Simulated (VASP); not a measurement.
K4Mn2O, 7 atoms in the cell. It takes space group I4/mmm (No. 139, tetragonal). Conventional cell: a = 4.778 Å, b = 4.778 Å, c = 15.349 Å, α = 90.00°, β = 90.00°, γ = 90.00°. Within 3.4 Å of K (site symmetry mmm) lie 2 O at 2.39 Å and 4 Mn at 3.28 Å and 8 K at 3.37 to 3.38 Å. K (site symmetry 4mm) has 1 O at 2.38 Å and 1 Mn at 3.05 Å within 3.1 Å. O (site symmetry 4/mmm) has 6 K at 2.38 to 2.39 Å within 3.1 Å. Mn (site symmetry 4mm) has 9 K at 3.05 to 3.38 Å and 4 O at 4.06 Å within 4.1 Å. 

```yaml
Program: VASP 6.6.1
Task: single point
Functional: r2SCAN
Potentials_or_basis: VASP PAW PBE potentials, release 64 (K_sv, O, Mn_pv)
Cutoff: 520 eV
k_mesh: 5 × 5 × 5
Occupations: fermi-dirac, width 0.1 eV
Spin: collinear spin, ferromagnetic start
Starting_moments: "[-0.02, -0.02, -0.02, -0.02, 0.0, 4.89, 4.89] μB"
Dipole_correction: no
Further_INCAR_settings: ALGO = Normal; EDIFF = 1e-07; NBANDS = 47; ISYM = 0
```

Potentials or basis: VASP PAW PBE potentials, release 64 (K_sv, O, Mn_pv).

Command:

```bash
$ cat potpaw_PBE.64/K_sv/POTCAR potpaw_PBE.64/O/POTCAR potpaw_PBE.64/Mn_pv/POTCAR > POTCAR
$ cp INCAR.step1 INCAR
$ mpirun -np 4 vasp_std > vasp.out
$ cp INCAR.step2 INCAR
$ mpirun -np 4 vasp_std > vasp.out
```

Hardware: 4 MPI ranks on Intel(R) Xeon(R) Platinum 8488C (Sapphire Rapids), on a shared host.

Q: How long does it take, and how much memory?

A: It took 14 min on 4 MPI ranks on Intel(R) Xeon(R) Platinum 8488C (Sapphire Rapids) (shared host), peak memory 0.87 GiB a rank. Counts: k points 63.
